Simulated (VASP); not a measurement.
Sc12H (a cell with a defect): single point with PBE

The system is Sc12H (a cell with a defect).

```
CELL_PARAMETERS angstrom
6.62000 0.00000 0.00000
-4.96500 8.59963 0.00000
0.00000 0.00000 5.27614
ATOMIC_POSITIONS crystal
Sc 0.99995 0.00118 0.00331
Sc 0.16626 0.22208 0.50608
Sc 0.99844 0.33193 0.00374
Sc 0.16167 0.55016 0.49960
Sc 0.99628 0.66521 0.99495
Sc 0.16408 0.89042 0.49938
Sc 0.50203 0.00222 0.99586
Sc 0.66624 0.22211 0.50092
Sc 0.49783 0.33159 0.00276
Sc 0.66603 0.55529 0.49633
Sc 0.49870 0.66624 0.99553
Sc 0.67246 0.88990 0.50081
H 0.33112 0.77854 0.08343
```

| Item | Value |
| --- | --- |
| Program | VASP 6.6.1 |
| Task | single point |
| Functional | PBE |
| Potentials or basis | VASP PAW PBE potentials, release 64 (Sc_sv, H) |
| Cutoff | 520 eV |
| k mesh | 3 × 2 × 3 |
| Occupations | gaussian, width 0.05 eV |
| Spin | no spin polarisation |

```yaml
Pressure: -0.2 GPa
Largest_force: 0.718 eV/Å
Band_gap_on_the_k_mesh: zero (an odd number of electrons rules out a gap without spin polarisation)
```

Forces on the atoms (eV/Å):
```
Sc   0.003 -0.009 -0.029
Sc  -0.011 -0.010 -0.002
Sc   0.004  0.011 -0.025
Sc  -0.004  0.011 -0.064
Sc  -0.015 -0.018 -0.101
Sc   0.009  0.004 -0.045
Sc   0.006  0.014 -0.098
Sc   0.002 -0.008 -0.053
Sc  -0.001  0.008 -0.034
Sc   0.000  0.003 -0.094
Sc   0.033 -0.023 -0.110
Sc  -0.023  0.013 -0.062
H   -0.004  0.003  0.718
```

Stress tensor (GPa, compression positive):
```
 0.15  0.08 -0.02
 0.08  0.24 -0.05
-0.02 -0.05 -1.02
```

Levels at points of the mesh, in eV from the Fermi level:
```
           k point  band 64  band 65  band 66  band 67  band 68  band 69
(0.00, 0.00, 0.00)    -0.50    -0.48    -0.32    -0.30    -0.29    -0.02
(0.00, 0.50, 0.00)    -0.55    -0.34    -0.31    -0.30    -0.28    -0.03
```

Wall time 8.3 min on 1 thread of Intel(R) Xeon(R) Platinum 8259CL CPU @ 2.50GHz (Skylake/Cascade Lake) (shared host), peak memory 0.47 GiB.

Caveat: the k points lie up to 0.40 Å⁻¹ apart, too coarse for converged energies and pressures of a metal.
